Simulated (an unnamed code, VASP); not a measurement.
## NiO: VASP beside the unnamed code

```xyz
2
Lattice="0.0000 2.0842 2.0842 2.0842 0.0000 2.0842 2.0842 2.0842 0.0000" Properties=species:S:1:pos:R:3 pbc="T T T"
Ni    2.0842    2.0842    2.0842
O     0.0000    0.0000    0.0000
```

Alike in both runs: task single point; functional PBEsol; k mesh 8 × 8 × 8; occupations fermi-dirac, width 0.02 eV; collinear spin; Hubbard terms Ni d U = 6.2 eV.

|  | VASP | unnamed code |
| --- | --- | --- |
| version | VASP 6.6.1 | unnamed code |
| potentials or method | VASP PAW PBE potentials, release 64 (Ni_sv_GW, O_h) | PAW, plane waves, scalar-relativistic |
| plane-wave cutoff (eV) | 1340 | 420 |
| valence electrons in the cell | 24 | 24 |

|  | VASP | unnamed code | unnamed code less VASP |
| --- | --- | --- | --- |
| gap on the k mesh at the Fermi level (eV) | 2.27 | 1.98 | -0.282 |
| pressure (GPa) | 2.4 | 4.8 | +2.39 |
| net moment per atom (μB) | 1.00 | 1.00 | 0.000 |
| size of the moment on the site where the two differ most (μB) | 0.15 | 0.22 | +0.071 |

VASP's potentials were made for PBE, not for PBEsol. Site moments also hang on the region over which each program counts them. The programs project onto different local orbitals, so the same U acts differently, and such runs can settle in different states.

Cost of the runs:

- unnamed code: 1.9 s of wall time on 2 threads of an Intel Xeon 6975P-C (Granite Rapids), started by `dft run input.yaml --threads 2 --pin off --max-ram 5120MiB --backend cpu --events-out ev --progress --plain --runs-dir out`.

Each run was timed once on a host shared with other jobs, which can slow it. A time includes anything else that the run computed. The unnamed code was a development build.
